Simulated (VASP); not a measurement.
# Mn in VASP: single point with RPBE

Aim: the single point of Mn with RPBE.

Everything below comes from runs of VASP 6.6.1. Logs are shortened: lines on timing, memory, paths and dates and some standing lists are left out, and cuts for length are marked.

## (1) The cell of the first run

The cell holds a single atom in a box, 1 atom: a = 14.000 Å, b = 14.400 Å, c = 14.800 Å, α = 90.00°, β = 90.00°, γ = 90.00°.

## (2) Single point, RPBE, collinear spin, ferromagnetic start

File INCAR:

```
ALGO     = Normal         # electronic algorithm
EDIFF    = 1E-6           # SCF threshold, eV
ENCUT    = 400            # plane-wave cutoff, eV
GGA      = RP             # functional
GGA_COMPAT= False        
ISIF     = 2              # what is computed and relaxed
ISMEAR   = -1             # smearing method
ISPIN    = 2              # spin polarisation
ISYM     = 0            
LASPH    = True           # aspherical terms in the spheres
LCHARG   = False          # write CHGCAR
LMAXMIX  = 4              # l up to which the mixer works
LORBIT   = 11             # projections on sites
LREAL    = False          # projectors in reciprocal space
LWAVE    = False          # write WAVECAR
MAGMOM   = 3              # initial moments
NBANDS   = 16             # bands
NELM     = 200            # most SCF steps
PREC     = Accurate       # precision mode
SIGMA    = 0.01           # smearing width, eV
```

File KPOINTS:

```
k-points
0
Gamma
  1 1 1
```

File POSCAR:

```
Mn
1.0
   14.0000000000      0.0000000000      0.0000000000
    0.0000000000     14.4000000000      0.0000000000
    0.0000000000      0.0000000000     14.8000000000
Mn
1
Direct
    0.5000000000      0.5000000000      0.5000000000
```

Potentials or basis: VASP PAW PBE potentials, release 64 (Mn_pv).

Command:

```console
> cat potpaw_PBE.64/Mn_pv/POTCAR > POTCAR
> mpirun -np 1 vasp_gam > vasp.out
```

OUTCAR:

```text
EDIFF = 1E-6
   ENCUT = 400
   GGA = RP
   ISIF = 2
   ISMEAR = -1
   ISPIN = 2
   ISYM = 0
   LASPH = True
   LORBIT = 11
   LREAL = False
   NELM = 200
   PREC = Accurate

 ion  position               nearest neighbor table
   1  0.500  0.500  0.500-

IMPORTANT INFORMATION: All symmetrisations will be switched off!
NOSYMM: (Re-)initialisation of all symmetry stuff for point group C_1.

----------------------------------------------------------------------------------------

                                     Primitive cell

  volume of cell :    2983.6800

  direct lattice vectors                    reciprocal lattice vectors
    14.000000000  0.000000000  0.000000000     0.071428571  0.000000000  0.000000000
     0.000000000 14.400000000  0.000000000     0.000000000  0.069444444  0.000000000
     0.000000000  0.000000000 14.800000000     0.000000000  0.000000000  0.067567568

  length of vectors
    14.000000000 14.400000000 14.800000000     0.071428571  0.069444444  0.067567568

  position of ions in fractional coordinates (direct lattice)
     0.500000000  0.500000000  0.500000000

  ion indices of the primitive-cell ions
   primitive index   ion index
                 1           1

----------------------------------------------------------------------------------------

 KPOINTS: k-points

Automatic generation of k-mesh.
 Grid dimensions read from file:
 generate k-points for:    1    1    1

 Generating k-lattice:

  Cartesian coordinates                     Fractional coordinates (reciprocal lattice)
     0.071428571  0.000000000  0.000000000     1.000000000  0.000000000  0.000000000
     0.000000000  0.069444444  0.000000000     0.000000000  1.000000000  0.000000000
     0.000000000  0.000000000  0.067567568     0.000000000  0.000000000  1.000000000

  Length of vectors
     0.071428571  0.069444444  0.067567568

  Shift w.r.t. Gamma in fractional coordinates (k-lattice)
     0.000000000  0.000000000  0.000000000

 Subroutine IBZKPT returns following result:
 ===========================================

 Found      1 irreducible k-points:

 Following reciprocal coordinates:
            Coordinates               Weight
  0.000000  0.000000  0.000000      1.000000
   k-points           NKPTS =      1   k-points in BZ     NKDIM =      1   number of bands    NBANDS=     16
   number of dos      NEDOS =    301   number of ions     NIONS =      1
   total plane-waves  NPLWV = 903168
   dimension x,y,z NGX =    96 NGY =   96 NGZ =   98
   dimension x,y,z NGXF=   192 NGYF=  192 NGZF=  196
   ions per type =               1
   NGX,Y,Z   is equivalent  to a cutoff of  11.40, 11.08, 11.01 a.u.
   NGXF,Y,Z  is equivalent  to a cutoff of  22.80, 22.17, 22.02 a.u.
 SYSTEM =  unknown system
   PREC   = accura    normal or accurate (medium, high low for compatibility)
   ISTART =      0    job   : 0-new  1-cont  2-samecut
   ICHARG =      2    charge: 1-file 2-atom 10-const
   ISPIN  =      2    spin polarized calculation?
   LNONCOLLINEAR =      F non collinear calculations
   LSORBIT =      F    spin-orbit coupling
   LASPH  =      T    aspherical Exc in radial PAW
   ENCUT  =  400.0 eV  29.40 Ry    5.42 a.u.  22.83 23.48 24.14*2*pi/ulx,y,z
   NELM   =    200;   NELMIN=  2; NELMDL= -5     # of ELM steps
   EDIFF  = 0.1E-05   stopping-criterion for ELM
   LREAL  =      F    real-space projection
   EDIFFG = 0.1E-04   stopping-criterion for IOM
   NSW    =      0    number of steps for IOM
   IBRION =     -1    ionic relax: 0-MD 1-quasi-New 2-CG
   NFREE  =      0    steps in history (QN), initial steepest desc. (CG)
   ISIF   =      2    stress and relaxation
   ISYM   =      0    0-nonsym 1-usesym 2-fastsym
   POTIM  = 0.5000    time-step for ionic-motion
   TEBEG  =    0.0;   TEEND  =   0.0 temperature during run
   PSTRESS=    0.0 pullay stress
   NELECT =      13.0000    total number of electrons
   NUPDOWN=      -1.0000    fix difference up-down
   EMIN   =  10.00;   EMAX   =-10.00  energy-range for DOS
   EFERMI =   0.00;   METHOD = LEGACY
   ISMEAR =    -1;   SIGMA  =   0.01  broadening in eV -4-tet -1-fermi 0-gaus
   EFERMI_NEDOS =   21; number of points for ismear=-14 and -15
   IALGO  =     38    algorithm
   IMIX   =      4    mixing-type and parameters
     AMIX     =   0.40;   BMIX     =  1.00
     AMIX_MAG =   1.60;   BMIX_MAG =  1.00
  volume/ion in A,a.u.               =    2983.68     20134.87
  Fermi-wavevector in a.u.,A,eV,Ry     =   0.267386  0.505286  0.972752  0.071495
  Thomas-Fermi vector in A             =   1.102613
   LORBIT       =     11    0 simple, 1 ext, 2 COOP (PROOUT), +10 PAW based schemes
   GGA     = RP    functional components
   LHFCALC =     F    Hartree Fock is set to
   AEXX    =    0.0000 exact exchange contribution
   IVDW    =     0    specifies the selected vdW correction
   LEPSILON=     F    determine dielectric tensor
   LRPA    =     F    only Hartree local field effects (RPA)
 spin polarized calculation
  energy-cutoff  :      400.00
  volume of cell :     2983.68
 maximum number of plane-waves:     27122
 NGX is ok and might be reduce to    90

 number of electron      12.9999995 magnetization       5.0000121

 Free energy of the ion-electron system (eV)
  ---------------------------------------------------
  ext. energy  EPLUGINS =         0.00000000
  ---------------------------------------------------
  free energy    TOTEN  =        -5.28319942 eV

  energy without entropy =       -5.28319942  energy(sigma->0) =       -5.28319942

 E-fermi :  -3.9525     XC(G=0):  -0.4203

 val. band max:       -4.3279607140   @ k =   0.0000   0.0000   0.0000
 cond. band min:      -3.6119359231   @ k =   0.0000   0.0000   0.0000
 fundamental gap:      0.7160247908
 Fermi energy:        -3.9524536368

 spin component 1

 k-point     1 :       0.0000    0.0000    0.0000
  band No.  band energies     occupation
      1     -56.1052      1.00000
      2     -56.1052      1.00000
      3     -56.1052      1.00000
      4      -8.1144      1.00000
      5      -8.1144      1.00000
      6      -8.1144      1.00000
      7      -8.1144      1.00000
      8      -8.1143      1.00000
      9      -5.3610      1.00000
     10      -1.4424      0.00000
     11      -1.4420      0.00000
     12      -1.4411      0.00000
     13      -0.1428      0.00000
     14       0.5576      0.00000
     15       0.5818      0.00000
     16       0.6627      0.00000
 Fermi energy:        -3.9524536368

 spin component 2

 k-point     1 :       0.0000    0.0000    0.0000
  band No.  band energies     occupation
      1     -51.0295      1.00000
      2     -51.0295      1.00000
      3     -51.0295      1.00000
      4      -4.3280      1.00000
      5      -3.6119      0.00000
      6      -3.6119      0.00000
      7      -3.6119      0.00000
      8      -3.6119      0.00000
      9      -3.6119      0.00000
     10      -1.1123      0.00000
     11      -1.1110      0.00000
     12      -1.1092      0.00000
     13      -0.1838      0.00000
     14       0.4783      0.00000
     15       0.4965      0.00000
     16       0.6777      0.00000

------------------------ aborting loop because EDIFF is reached ----------------------------------------

  FORCE on cell =-STRESS in cart. coord.  units (eV):
  Direction    XX          YY          ZZ          XY          YZ          ZX
  --------------------------------------------------------------------------------------
  -------------------------------------------------------------------------------------
  Total       -0.1149428     -0.1128307     -0.1118027     -0.0000002     -0.0000003      0.0000001
  in kB       -0.0617220     -0.0605879     -0.0600358     -0.0000001     -0.0000001      0.0000000
  external PRESSURE =      -0.0607819 kB  Pullay stress =       0.0000000 kB

 VOLUME and BASIS-vectors are now :
 -----------------------------------------------------------------------------
  energy-cutoff  :      400.00
  volume of cell :     2983.68
      direct lattice vectors                 reciprocal lattice vectors
    14.000000000  0.000000000  0.000000000     0.071428571  0.000000000  0.000000000
     0.000000000 14.400000000  0.000000000     0.000000000  0.069444444  0.000000000
     0.000000000  0.000000000 14.800000000     0.000000000  0.000000000  0.067567568

 POSITION                                       TOTAL-FORCE (eV/Angst)
 -----------------------------------------------------------------------------------
      7.00000      7.20000      7.40000         0.000000     -0.000000     -0.000000
 -----------------------------------------------------------------------------------
    total drift:                                0.000000     -0.000000     -0.000000

  FREE ENERGIE OF THE ION-ELECTRON SYSTEM (eV)
  ---------------------------------------------------
  free  energy   TOTEN  =        -5.2831994156 eV

  energy  without entropy=       -5.2831994156  energy(sigma->0) =       -5.28319942

 total charge

# of ion       s       p       d       tot
------------------------------------------
    1        0.534   5.971   4.646  11.151

 magnetization (x)

# of ion       s       p       d       tot
------------------------------------------
    1        0.058  -0.000   4.646   4.703
```

Wall time 8.9 min (1 thread of Intel Xeon 8481C, shared host); peak memory 2 GiB.

What came out:

```
Free energy                                           : -5.2832 eV
Pressure                                              : 0.0 GPa
Band gap on the k mesh                                : 0.72 eV
Net moment                                            : 5.00 μB per cell
Site moments                                          : Mn +4.70 μB
Valence electrons inside the program's atomic spheres : Mn 11.15
```

Caveat: the PAW data sets were made with another functional, which shifts forces and pressure a little.
